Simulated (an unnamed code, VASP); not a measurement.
## ZrC: VASP beside the unnamed code

```
Zr C
1.0
     0.00000    2.36500    2.36500
     2.36500    0.00000    2.36500
     2.36500    2.36500    0.00000
Zr C
1 1
Direct
  0.50000 0.50000 0.50000
  0.00000 0.00000 0.00000
```

Alike in both runs: task relaxation of cell and atoms; functional r2SCAN; k mesh 14 × 14 × 14; no spin polarisation.

```csv
,VASP,unnamed code
version,VASP 6.6.1,unnamed code
potentials or method,"VASP PAW PBE potentials, release 64 (Zr_sv, C)",scalar-relativistic
plane-wave cutoff (eV),600,1116
occupations,tetrahedron,tetrahedron-uncorrected
valence electrons in the cell,16,16
```

VASP gave:

```
relaxed volume (Å³/atom)                                                      : 13.08
relaxed length of the cell vector where the two differ most in proportion (Å) : 3.332
```

**Question.** What did the unnamed code give for the same quantities?

**Answer.** Relaxed volume (Å³/atom): 13.04; relaxed length of the cell vector where the two differ most in proportion (Å): 3.329.

VASP's potentials were made for PBE, not for r2SCAN. The unnamed code's warnings: band table not solved further, forces under tetrahedra, pbe made norm conserving files.

How long it took:

|  | VASP | unnamed code |
| --- | --- | --- |
| wall time | not given | 57 s |
| run on | 1 core | 1 thread |
| processor | AMD EPYC 9R45 (Zen 5) | Arm Neoverse V2 |
| launch command | `mpirun -np 1 vasp_std > vasp.out` | `dft run input.yaml --threads 1 --pin off --max-ram 3072MiB --backend cpu --events-out ev --progress --plain --runs-dir out` |

Each run was timed once on a host shared with other jobs, which can slow it. The unnamed code's time covers its whole relaxation, of 5 steps. The unnamed code was a development build. These times show the scale of the cost.
